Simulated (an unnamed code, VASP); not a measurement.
# CdS in VASP and in the unnamed code

POSCAR

```
CdS
1.0
    0.0611356687      2.9392148426      2.9392148426
    2.9392148426      0.0611356687      2.9392148426
    3.0003505114      3.0003505114      0.0000000001
Cd S
1 1
Direct
    0.0045966374      0.0045966374     -0.0045966374
    0.2454033626      0.2454033626      0.2545966374
```

The input INCAR.step1:

```
ALGO = Normal
EDIFF = 1E-5
ENCUT = 520
GGA = PE
ISIF = 2
ISMEAR = 0
KPAR = 2
LASPH = True
LREAL = False
LWAVE = True
NBANDS = 16
NELM = 60
PREC = Accurate
SIGMA = 0.01
```

INCAR.step2

```
ALGO = Normal
EDIFF = 1E-6
ENCUT = 520
GGA = PE
HFSCREEN = 0.2079
ISIF = 2
ISMEAR = 0
ISTART = 1
KPAR = 2
LASPH = True
LCHARG = True
LHFCALC = True
LREAL = False
LVHAR = True
LWAVE = False
NBANDS = 16
NELM = 60
PREC = Accurate
PRECFOCK = Normal
SIGMA = 0.01
```

KPOINTS

```
k-points
0
Gamma
  6 6 6
```

Input for the unnamed code:

```yaml
crystal:
  lattice:
    - [0.0611356687, 2.9392148426, 2.9392148426]
    - [2.9392148426, 0.0611356687, 2.9392148426]
    - [3.0003505114, 3.0003505114, 1.0e-10]
  atoms:
    - { symbol: Cd, position: [0.0045966374, 0.0045966374, -0.0045966374] }
    - { symbol: S, position: [0.2454033626, 0.2454033626, 0.2545966374] }
kpoints:
  mp_grid: { grid: [6, 6, 6] }
  band_path:
    path:
      - [0.0, 0.0, 0.0]
      - [-0.5, -0.5, 0.0]
      - [-0.375, -0.375, 0.25]
      - [-0.375, 0.0, 0.375]
      - [0.0, 0.0, 0.5]
      - [-0.5, -0.25, 0.25]
    npoints: 1
hamiltonian:
  xc: hse06
scf:
  occupations: { method: fixed }
  n_extra_bands: 4
output:
  forces: true
  stress: true
  eigenvalues: true
```

Change from the starting cell: shear_xy strain +4.2%.

Alike in both runs: task single point; functional HSE06; k mesh 6 × 6 × 6; no spin polarisation.

|  | VASP | unnamed code |
| --- | --- | --- |
| version | VASP 6.6.1 | unnamed code |
| potentials or method | VASP PAW PBE potentials, release 64 (Cd, S) | plane waves, PAW |
| plane-wave cutoff (eV) | 520 | 420 |
| occupations | gaussian, width 0.01 eV | fixed |
| valence electrons in the cell | 18 | 26 |

|  | VASP | unnamed code | unnamed code less VASP |
| --- | --- | --- | --- |
| gap on the k mesh at the Fermi level (eV) | 2.01 | 2.01 | -0.003 |
| pressure (GPa) | 0.5 | 0.2 | -0.28 |
| traceless stress, the component that is largest in VASP (GPa) | -1.12 | -1.12 | +0.004 |
| rms of the force components (eV/Å) | 0.004 | 0.006 | +0.0019 |

Atom by atom the forces differ by 0.002 eV/Å (rms over components). VASP's potentials hold 18 valence electrons a cell and the unnamed code's 26, so a difference there can come from the potentials and not from the codes. The unnamed code's warnings: stress exchange threshold loose, stress scf threshold loose.

Time and hardware:

|  | VASP | unnamed code |
| --- | --- | --- |
| wall time | not given | 40 s |
| run on | 2 cores (one MPI rank each) | 4 threads |
| processor | Intel Xeon Platinum 8488C (Sapphire Rapids) | Arm Neoverse V2 |
| launch command | `mpirun -np 2 vasp_std > vasp.out` | `dft run input.yaml --threads 4 --pin off --max-ram 3686MiB --backend cpu --events-out ev --progress --plain --runs-dir out` |

Each time is that of a single run on a host shared with other jobs, which can slow it. A run may also have computed things that aren't shown. The unnamed code was a development build.
